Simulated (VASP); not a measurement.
Write the native input for VASP 6.6.1 that does the following.

- Task: single point
- Functional: PBE
- Potentials or basis: VASP PAW PBE potentials, release 64 (B)
- Cutoff: 500 eV
- k mesh: 6 × 4 × 8
- Occupations: gaussian, width 0.1 eV
- Spin: no spin polarisation
- Dipole correction: no
- Further INCAR settings: ALGO = Normal; EDIFF = 1e-06; NBANDS = 14

The structure of B lies in POSCAR:

```
B
1.0
    2.9720430032      0.0000000000      0.0000000000
    0.0000000000      4.9271203546      0.0000000000
    0.0000000000      0.0000000000      2.2160463833
B
4
Direct
    0.0205000000      0.2500000000      0.6348000000
    0.9795000000      0.7500000000      0.3652000000
    0.4795000000      0.7500000000      0.1348000000
    0.5205000000      0.2500000000      0.8652000000
```

The input as run:

INCAR

```
SYSTEM = B
PREC     = Accurate       ! precision mode
ENCUT    = 500            ! plane-wave cutoff, eV
EDIFF    = 1E-6           ! SCF threshold, eV
ISMEAR   = 0              ! smearing method
SIGMA    = 0.1            ! smearing width, eV
LREAL    = .FALSE.        ! projectors in reciprocal space
LASPH    = .TRUE.         ! aspherical terms in the spheres
NELM     = 120            ! most SCF steps
ALGO     = Normal         ! electronic algorithm
ISIF     = 2              ! what is computed and relaxed
LWAVE    = .FALSE.        ! write WAVECAR
LCHARG   = .FALSE.        ! write CHGCAR
GGA      = PE             ! functional
NBANDS   = 14             ! bands
GGA_COMPAT= .FALSE.
```

KPOINTS

```
Automatic mesh
0
G
  6 4 8
  0 0 0
```

Potentials or basis: VASP PAW PBE potentials, release 64 (B).

Run with:

```sh
$ cat potpaw_PBE.64/B/POTCAR > POTCAR
$ mpirun -np 1 vasp_std > vasp.out
```

It gave:

```json
{
 "Pressure": "10.3 GPa",
 "Largest force": "0.579 eV/Å",
 "Band gap on the k mesh": "zero (bands 6 and 7 overlap by 5.49 eV)"
}
```

Caveat: the stress differs along the axes, from -9 to 41 GPa.

Run time: 10 s on 1 thread of Intel(R) Xeon(R) Platinum 8375C CPU @ 2.90GHz (Ice Lake) (shared host), peak memory 0.14 GiB.
